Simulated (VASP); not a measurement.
**Sn: single point with PBE**

Sn:

```
Sn
1.0
     0.00000    3.28446    3.37183
     3.28446    0.00000    3.37183
     3.28446    3.28446    0.00000
Sn
2
Direct
  0.00000 0.00000 0.00000
  0.25000 0.25000 0.25000
```

This cell differs from its parent crystal: uniaxial z strain +2.7%.

| Quantity | Value |
| --- | --- |
| Program | VASP 6.6.1 |
| Task | single point |
| Functional | PBE |
| Potentials or basis | VASP PAW PBE potentials, release 64 (Sn_d) |
| Cutoff | 500 eV |
| k mesh | 6 × 6 × 6 |
| Occupations | fermi-dirac, width 0.02 eV |
| Spin | no spin polarisation |
| Dipole correction | no |
| Further INCAR settings | ALGO = Normal; EDIFF = 1e-06; NBANDS = 21 |

```
Pressure               : 0.5 GPa
Band gap on the k mesh : zero (bands 14 and 15 overlap by 0.27 eV)
```

Stress tensor (GPa, compression positive):
```
 0.75  0.00  0.00
 0.00  0.75  0.00
 0.00  0.00 -0.11
```

Levels at points of the mesh, in eV from the Fermi level:
```
           k point  band 11  band 12  band 13  band 14  band 15  band 16  band 17  band 18
(0.00, 0.00, 0.00)   -10.07    -0.94     0.10     0.27     0.27     2.24     2.24     2.35
(0.50, 0.00, 0.00)    -8.57    -5.94    -0.98    -0.81     0.00     3.29     3.38     5.82
(0.50, 0.50, 0.00)    -7.23    -7.23    -2.04    -2.04     1.12     1.12     7.43     7.43
(0.50, 0.00, 0.50)    -7.15    -7.15    -2.18    -2.18     0.97     0.97     7.44     7.44
```

It used 50 s of CPU time on 1 thread of Intel Xeon 8481C, with other jobs on the host.

Caveat: the cell differs from its parent crystal (uniaxial z strain +2.7%); spin-orbit coupling is left out, which moves the levels of the heavy elements.
